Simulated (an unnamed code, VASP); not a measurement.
**Mo: VASP beside the unnamed code**

```
CELL_PARAMETERS angstrom
-1.58000 1.58000 1.58000
1.58000 -1.58000 1.58000
1.58000 1.58000 -1.58000
ATOMIC_POSITIONS crystal
Mo 0.00000 0.00000 0.00000
```

Alike in both runs: task relaxation of cell and atoms; functional PBE; k mesh 24 × 24 × 24; occupations gaussian, width 0.3 eV; no spin polarisation.

```csv
,VASP,unnamed code
version,VASP 6.6.1,unnamed code
potentials or method,"VASP PAW PBE potentials, release 64 (Mo_sv)","scalar-relativistic, plane waves, PAW"
plane-wave cutoff (eV),600,420
valence electrons in the cell,14,14
```

|  | VASP | unnamed code | unnamed code less VASP |
| --- | --- | --- | --- |
| gap on the k mesh at the Fermi level, each at its own relaxed structure (eV) | none | none | - |
| relaxed volume (Å³/atom) | 15.82 | 15.79 | -0.026 |
| relaxed length of the cell vector where the two differ most in proportion (Å) | 2.739 | 2.738 | -0.0015 |

A gap of «none» marks a metal or a gap that the smearing closes.

Cost of the runs:

|  | VASP | unnamed code |
| --- | --- | --- |
| wall time | not given | 4.2 s |
| run on | 1 core | 4 threads |
| processor | Intel Xeon Platinum 8259CL (Skylake/Cascade Lake) | Arm Neoverse V2 |
| launch command | `mpirun -np 1 vasp_std > vasp.out` | `dft run input.yaml --threads 4 --pin off --max-ram 10240MiB --backend cpu --events-out ev --progress --plain --runs-dir out` |

Each run was timed once on a host shared with other jobs, which can slow it. The unnamed code's time covers its whole relaxation, of 4 steps. The unnamed code was a development build. These times show the scale of the cost.
